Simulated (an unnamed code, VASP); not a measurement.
**PbSe in VASP and in the unnamed code**

```
Pb Se
1.0
     4.37797    0.00000    0.00000
     0.00000    4.37380    0.00000
     0.00000    0.00000   20.84514
Pb Se
2 2
Direct
  0.03010 0.25000 0.56697
  0.53010 0.75000 0.43303
  0.52990 0.75000 0.56824
  0.02989 0.25000 0.43176
```

Alike in both runs: functional PBE; dispersion D3(BJ); k mesh 6 × 6 × 1; occupations gaussian, width 0.05 eV; no spin polarisation.

The unnamed code relaxed the structure, and its values are those at the end. VASP's run is a single point on that final structure, the one shown.

|  | VASP | unnamed code |
| --- | --- | --- |
| version | VASP 6.6.1 | unnamed code |
| potentials or method | VASP PAW PBE potentials, release 64 (Pb_d, Se) | scalar-relativistic, plane waves, PAW |
| plane-wave cutoff (eV) | 400 | 420 |
| valence electrons in the cell | 40 | 60 |

```tsv
	VASP	unnamed code	unnamed code less VASP
gap on the k mesh at the Fermi level (eV)	1.69	1.69	-0.002
rms of the force components (eV/Å)	0.002	0.003	+0.0008
```

VASP's potentials hold 40 valence electrons a cell and the unnamed code's 60, so a difference there can come from the potentials and not from the codes.

Neither program's run includes spin-orbit coupling.

Time and hardware:

- unnamed code: 23 s of wall time on 1 thread of an Intel Xeon Platinum 8488C (Sapphire Rapids), started by `dft run input.yaml --threads 1 --pin off --max-ram 2211MiB --backend cpu --events-out ev --progress --plain --runs-dir out`.

Each run was timed once on a shared host, so it is rough. The unnamed code's time covers its whole relaxation, of 2 steps. The unnamed code was a development build.
